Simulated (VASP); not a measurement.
Here is a VASP 6.6.1 calculation.

File INCAR:

```
  ALGO = Normal
  EDIFF = 1E-7
  EDIFFG = -0.01
  ENCUT = 750
  GGA = PS
  GGA_COMPAT = False
  IBRION = 2
  ISIF = 3
  ISMEAR = -1
  LASPH = True
  LCHARG = False
  LREAL = False
  LWAVE = False
  NELM = 120
  NELMIN = 4
  NSW = 80
  PREC = Accurate
  PSTRESS = 300.0
  SIGMA = 0.05
```

The input KPOINTS:

```
k-points
0
Gamma
  10 10 10
```

Contents of POSCAR:

```
Li
1.0
    3.0391430000      0.0000000000      0.0000000000
   -1.0130476349      2.8653315103      0.0000000000
   -1.0130476349     -1.4326656878      2.4814499170
Li
1
Direct
    0.0000000000      0.0000000000      0.0000000000
```

Potentials or basis: VASP PAW PBE potentials, release 64 (Li_sv).

Launch:

```bash
$ cat potpaw_PBE.64/Li_sv/POTCAR > POTCAR
$ mpirun -np 1 vasp_std > vasp.out
```

Problem. What does it give for the relaxed volume?

Solution. 10.11 Å³/atom.

Problem. Predict the band gap on the k mesh.

Solution. Zero (an odd number of electrons rules out a gap without spin polarisation).

Problem. What does it give for the relaxed cell?

Solution. a = 2.359 Å, b = 2.359 Å, c = 2.359 Å, α = 109.47°, β = 109.47°, γ = 109.47°.

Problem. Estimate the space group after relaxing (to 0.1 Å).

Solution. Im-3m (No. 229).

Step by step:
| step | energy change (eV) | largest force (eV/Å) | pressure (GPa) | volume (Å³) |
| --- | --- | --- | --- | --- |
| 1 | 0.0000 | 0.0000 | -0.88 | 21.61 |
| 2 | 0.4141 | 0.0000 | 22.75 | 11.03 |
| 3 | 0.5332 | 0.0000 | 28.56 | 10.28 |
| 4 | 0.5647 | 0.0000 | 30.13 | 10.11 |

Caveat: the cell is relaxed towards a set pressure, so the run minimises the enthalpy, not the energy; the volume moved by over 15 % at a fixed basis, so the end points are rough; the PAW data sets were made with another functional, which shifts forces and pressure a little.

Time and hardware: the PBEsol cell relaxation behind this needed 19 s of wall time on one MPI rank of Intel Xeon 8481C. The host was shared with other jobs, which can slow a run.
